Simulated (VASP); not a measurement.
# GaN (P3m1) in VASP: notebook, part 2 of 2

VASP 6.6.1.

**5. Single point, PBE**

This run uses another cell than the first one, of 15.12 Å³/atom, 1.174 times its volume.

Contents of INCAR:

```
PREC     = Accurate       # precision mode
ENCUT    = 520            # plane-wave cutoff, eV
EDIFF    = 1E-7           # SCF threshold, eV
ISMEAR   = 0              # smearing method
SIGMA    = 0.05           # smearing width, eV
LREAL    = F              # projectors in reciprocal space
LASPH    = T              # aspherical terms in the spheres
NELM     = 100            # most SCF steps
ALGO     = Normal         # electronic algorithm
ISIF     = 2              # what is computed and relaxed
LWAVE    = F              # write WAVECAR
LCHARG   = F              # write CHGCAR
GGA      = PE             # functional
NBANDS   = 46             # bands
```

Contents of KPOINTS:

```
Automatic mesh
0
Gamma
  10 10 3
```

Contents of POSCAR:

```
GaN
1.0
   -3.2184289111      0.0000000000      0.0000000000
   -1.6092144555     -2.7872411973      0.0000000000
    0.0000000000      0.0000000000     13.4860608832
Ga N
4 4
Direct
    0.3333333333      0.3333333333      0.1211543115
    0.3333333333      0.3333333333      0.5099283566
    0.6666666667      0.6666666667      0.7043153791
    0.6666666667      0.6666666667      0.3155413341
    0.3333333333      0.3333333333      0.6563937786
    0.3333333333      0.3333333333      0.2676197335
    0.6666666667      0.6666666667      0.0732327110
    0.6666666667      0.6666666667      0.4620067561
```

Potentials or basis: VASP PAW PBE potentials, release 64 (Ga_d, N).

Started as:

```console
$ cat potpaw_PBE.64/Ga_d/POTCAR potpaw_PBE.64/N/POTCAR > POTCAR
$ mpirun -np 1 vasp_std > vasp.out
```

OUTCAR:

```text
PREC = Accurate
   ENCUT = 520
   EDIFF = 1E-7
   ISMEAR = 0
   LREAL = F
   LASPH = T
   NELM = 100
   ISIF = 2
   GGA = PE

 ion  position               nearest neighbor table
   1  0.333  0.333  0.121-   7 1.97   7 1.97   7 1.97   6 1.98
   2  0.333  0.333  0.510-   8 1.97   8 1.97   8 1.97   5 1.98
   3  0.667  0.667  0.704-   5 1.97   5 1.97   5 1.97
   4  0.667  0.667  0.316-   6 1.97   6 1.97   6 1.97   8 1.98
   5  0.333  0.333  0.656-   3 1.97   3 1.97   3 1.97   2 1.98
   6  0.333  0.333  0.268-   4 1.97   4 1.97   4 1.97   1 1.98
   7  0.667  0.667  0.073-   1 1.97   1 1.97   1 1.97
   8  0.667  0.667  0.462-   2 1.97   2 1.97   2 1.97   4 1.98

[... 1387 lines left out ...]
  Total       -0.8152967     -0.8152967      0.8814311      0.0000000      0.0000000      0.0000000
  in kB      -10.7974860    -10.7974860     11.6733457      0.0000000      0.0000000      0.0000000
  external PRESSURE =      -3.3072088 kB  Pullay stress =       0.0000000 kB

 VOLUME and BASIS-vectors are now :
 -----------------------------------------------------------------------------
  energy-cutoff  :      520.00
  volume of cell :      120.98
      direct lattice vectors                 reciprocal lattice vectors
    -3.218428911  0.000000000  0.000000000    -0.310710607  0.179388852  0.000000000
    -1.609214456 -2.787241197  0.000000000     0.000000000 -0.358777705  0.000000000
     0.000000000  0.000000000 13.486060883     0.000000000  0.000000000  0.074150637

 POSITION                                       TOTAL-FORCE (eV/Angst)
 -----------------------------------------------------------------------------------
     -1.60921     -0.92908      1.63389        -0.000000     -0.000000     -1.895737
     -1.60921     -0.92908      6.87692        -0.000000      0.000000     -1.130808
     -3.21843     -1.85816      9.49844         0.000000     -0.000000     -0.154211
     -3.21843     -1.85816      4.25541        -0.000000      0.000000     -1.042806
     -1.60921     -0.92908      8.85217        -0.000000     -0.000000      0.968394
     -1.60921     -0.92908      3.60914         0.000000     -0.000000      1.201467
     -3.21843     -1.85816      0.98762        -0.000000     -0.000000      1.150068
     -3.21843     -1.85816      6.23065         0.000000     -0.000000      0.903633
 -----------------------------------------------------------------------------------
    total drift:                               -0.000001     -0.000001     -0.001250

  FREE ENERGIE OF THE ION-ELECTRON SYSTEM (eV)
  ---------------------------------------------------
  free  energy   TOTEN  =       -45.4466037052 eV

  energy  without entropy=      -45.4352571250  energy(sigma->0) =      -45.44093042
```

OSZICAR:

```text
N       E                     dE             d eps       ncg     rms          rms(c)
DAV:   1     0.802203568606E+03    0.80220E+03   -0.33693E+04  3696   0.268E+03
DAV:   2     0.102816260340E+03   -0.69939E+03   -0.66235E+03  3520   0.701E+02
DAV:   3    -0.425483735333E+02   -0.14536E+03   -0.14145E+03  3876   0.214E+02
[... 18 lines left out ...]
DAV:  22    -0.454466080114E+02    0.21371E-04   -0.64930E-05  4648   0.379E-02    0.265E-02
DAV:  23    -0.454466028567E+02    0.51547E-05   -0.43419E-05  5284   0.356E-02    0.302E-03
DAV:  24    -0.454466038899E+02   -0.10332E-05   -0.53300E-06  3786   0.171E-02    0.527E-03
DAV:  25    -0.454466037116E+02    0.17831E-06   -0.10960E-06  3720   0.717E-03    0.223E-03
DAV:  26    -0.454466037999E+02   -0.88361E-07   -0.12514E-06  2924   0.449E-03    0.308E-03
DAV:  27    -0.454466037052E+02    0.94789E-07   -0.58417E-07  2178   0.396E-03
   1 F= -.45446604E+02 E0= -.45440930E+02  d E =-.113466E-01
```

Wall time 3.6 min (1 thread of Intel Xeon 6975P-C (Granite Rapids), shared host); peak memory 0.3 GiB.

Results:

```
Free energy            : -45.4466 eV
Pressure               : -0.3 GPa
Largest force          : 1.896 eV/Å
Band gap on the k mesh : zero (band 36 reaches 3.88 eV, above the bottom of band 37 at 3.40 eV)
```

Forces on the atoms (eV/Å):
```
Ga   0.000  0.000 -1.896
Ga   0.000  0.000 -1.131
Ga   0.000  0.000 -0.154
Ga   0.000  0.000 -1.043
N    0.000  0.000  0.968
N    0.000  0.000  1.201
N    0.000  0.000  1.150
N    0.000  0.000  0.904
```

Stress tensor (GPa, compression positive):
```
-1.08  0.00  0.00
 0.00 -1.08  0.00
 0.00  0.00  1.17
```

Levels at points of the mesh, in eV from the Fermi level:
```csv
k point,band 32,band 33,band 34,band 35,band 36,band 37,band 38,band 39,band 40,band 41
"(0.00, 0.00, 0.00)",-1.11,-0.94,-0.94,-0.26,0.43,0.43,2.10,2.62,3.14,4.38
"(0.50, 0.00, 0.00)",-3.21,-2.39,-2.25,-0.84,-0.16,0.31,2.47,3.60,4.17,5.07
```

Caveat: forces of over 1 eV/Å act on the atoms, so gaps and moduli don't describe the material at rest.

**6. Single point, PBE**

This run uses another cell than the first one, of 16.80 Å³/atom, 1.305 times its volume.

Contents of INCAR:

```
SYSTEM = GaN
  ALGO = Normal
  EDIFF = 1E-7
  ENCUT = 520
  GGA = PE
  ISIF = 2
  ISMEAR = 0
  LASPH = .True.
  LCHARG = .False.
  LREAL = .False.
  LWAVE = .False.
  NBANDS = 46
  NELM = 60
  PREC = Accurate
  SIGMA = 0.05
```

Contents of KPOINTS:

```
k-points
0
Gamma
  10 10 3
  0 0 0
```

Contents of POSCAR:

```
GaN
1.0
   -3.2184289111      0.0000000000      0.0000000000
   -1.6092144555     -2.7872411973      0.0000000000
    0.0000000000      0.0000000000     14.9860608832
Ga N
4 4
Direct
    0.3333333333      0.3333333333      0.1090276113
    0.3333333333      0.3333333333      0.4588880905
    0.6666666667      0.6666666667      0.6338183301
    0.6666666667      0.6666666667      0.2839578509
    0.3333333333      0.3333333333      0.5906933470
    0.3333333333      0.3333333333      0.2408328678
    0.6666666667      0.6666666667      0.0659026282
    0.6666666667      0.6666666667      0.4157631074
```

Potentials or basis: VASP PAW PBE potentials, release 64 (Ga_d, N).

Started as:

```console
$ cat potpaw_PBE.64/Ga_d/POTCAR potpaw_PBE.64/N/POTCAR > POTCAR
$ mpirun -np 1 vasp_std > vasp.out
```

It took 4 min on 1 thread of Intel Xeon 6975P-C (Granite Rapids), shared host; peak memory 0.32 GiB.

Results (log left out):

- Free energy: -45.3527 eV
- Pressure: -0.1 GPa
- Largest force: 1.904 eV/Å
- Band gap on the k mesh: zero (band 36 reaches 2.91 eV, above the bottom of band 37 at 2.44 eV)

Forces on the atoms (eV/Å):
```
Ga   0.000  0.000 -1.904
Ga   0.000  0.000 -1.103
Ga   0.000  0.000 -0.188
Ga   0.000  0.000 -0.977
N    0.000  0.000  0.861
N    0.000  0.000  1.164
N    0.000  0.000  1.284
N    0.000  0.000  0.864
```

Stress tensor (GPa, compression positive):
```
-1.03  0.00  0.00
 0.00 -1.03  0.00
 0.00  0.00  1.63
```

Levels at points of the mesh, in eV from the Fermi level:
```tsv
k point	band 34	band 35	band 36	band 37	band 38	band 39
(0.00, 0.00, 0.00)	-0.86	-0.12	0.42	0.42	2.10	2.64
(0.50, 0.00, 0.00)	-2.17	-0.83	-0.12	0.34	2.54	3.70
```

Caveat: forces of over 1 eV/Å act on the atoms, so gaps and moduli don't describe the material at rest.

**7. Single point, PBE**

This run uses another cell than the first one, of 18.49 Å³/atom, 1.435 times its volume.

Contents of INCAR:

```
SYSTEM = GaN
PREC = Accurate
ENCUT = 520
EDIFF = 1E-6
ISMEAR = 0
SIGMA = 0.05
LREAL = .FALSE.
LASPH = .TRUE.
NELM = 60
ALGO = Normal
ISIF = 2
LWAVE = .FALSE.
LCHARG = .TRUE.
GGA = PE
LELF = .TRUE.
LVHAR = .TRUE.
NBANDS = 46
```

Contents of KPOINTS:

```
regular mesh
0
G
  10 10 3
  0 0 0
```

Contents of POSCAR:

```
GaN
1.0
   -3.2184289111      0.0000000000      0.0000000000
   -1.6092144555     -2.7872411973      0.0000000000
    0.0000000000      0.0000000000     16.4860608832
Ga N
4 4
Direct
    0.3333333333      0.3333333333      0.0991076300
    0.3333333333      0.3333333333      0.4171357192
    0.6666666667      0.6666666667      0.5761497638
    0.6666666667      0.6666666667      0.2581216746
    0.3333333333      0.3333333333      0.5369485485
    0.3333333333      0.3333333333      0.2189204593
    0.6666666667      0.6666666667      0.0599064147
    0.6666666667      0.6666666667      0.3779345039
```

Started as:

```console
$ cat potpaw_PBE.64/Ga_d/POTCAR potpaw_PBE.64/N/POTCAR > POTCAR
$ mpirun -np 1 vasp_std > vasp.out
```

Run time: 4.9 min. Hardware: 1 thread of Intel Xeon 6975P-C (Granite Rapids), shared host; peak memory 0.36 GiB.

It converged, with:

| Item | Value |
| --- | --- |
| Free energy | -45.3262 eV |
| Pressure | -0.1 GPa |
| Largest force | 1.943 eV/Å |
| Band gap on the k mesh | zero (band 36 reaches 2.15 eV, above the bottom of band 37 at 1.68 eV) |

Forces on the atoms (eV/Å):
```
Ga   0.000  0.000 -1.943
Ga   0.000  0.000 -1.077
Ga   0.000  0.000 -0.163
Ga   0.000  0.000 -0.956
N    0.000  0.000  0.809
N    0.000  0.000  1.147
N    0.000  0.000  1.343
N    0.000  0.000  0.840
```

Stress tensor (GPa, compression positive):
```
-0.92  0.00  0.00
 0.00 -0.92  0.00
 0.00  0.00  1.52
```

Levels at points of the mesh, in eV from the Fermi level:
```csv
k point,band 32,band 33,band 34,band 35,band 36,band 37,band 38,band 39,band 40,band 41
"(0.00, 0.00, 0.00)",-1.15,-0.86,-0.86,-0.09,0.42,0.42,2.07,2.63,3.25,4.40
"(0.50, 0.00, 0.00)",-3.08,-2.31,-2.16,-0.84,-0.12,0.34,2.56,3.72,4.26,5.17
```

Caveat: forces of over 1 eV/Å act on the atoms, so gaps and moduli don't describe the material at rest.

**8. Overview**

```csv
cell,gap on the mesh (eV),pressure (GPa),largest force (eV/Å)
"a = 3.218, b = 3.218, c = 11.486 Å, angles 90.0, 90.0, 60.0°, 8 atoms",none,-2.8,1.84
"a = 3.218, b = 3.218, c = 11.986 Å, angles 90.0, 90.0, 60.0°, 8 atoms",none,-1.8,2.03
"a = 3.218, b = 3.218, c = 12.486 Å, angles 90.0, 90.0, 60.0°, 8 atoms",none,-1.0,1.95
"a = 3.218, b = 3.218, c = 13.486 Å, angles 90.0, 90.0, 60.0°, 8 atoms",none,-0.3,1.90
"a = 3.218, b = 3.218, c = 14.986 Å, angles 90.0, 90.0, 60.0°, 8 atoms",none,-0.1,1.90
"a = 3.218, b = 3.218, c = 16.486 Å, angles 90.0, 90.0, 60.0°, 8 atoms",none,-0.1,1.94
```

Alike in all rows: task single point; level PBE; potentials or basis VASP PAW PBE potentials, release 64 (Ga_d, N); no spin polarisation; k mesh 10 × 10 × 3; cutoff (eV) 520; smearing gaussian 0.05 eV.

Caveats: forces of over 1 eV/Å act on the atoms, so gaps and moduli don't describe the material at rest.

Total energies depend on the potentials used, so only differences within one code and one set of settings carry meaning.
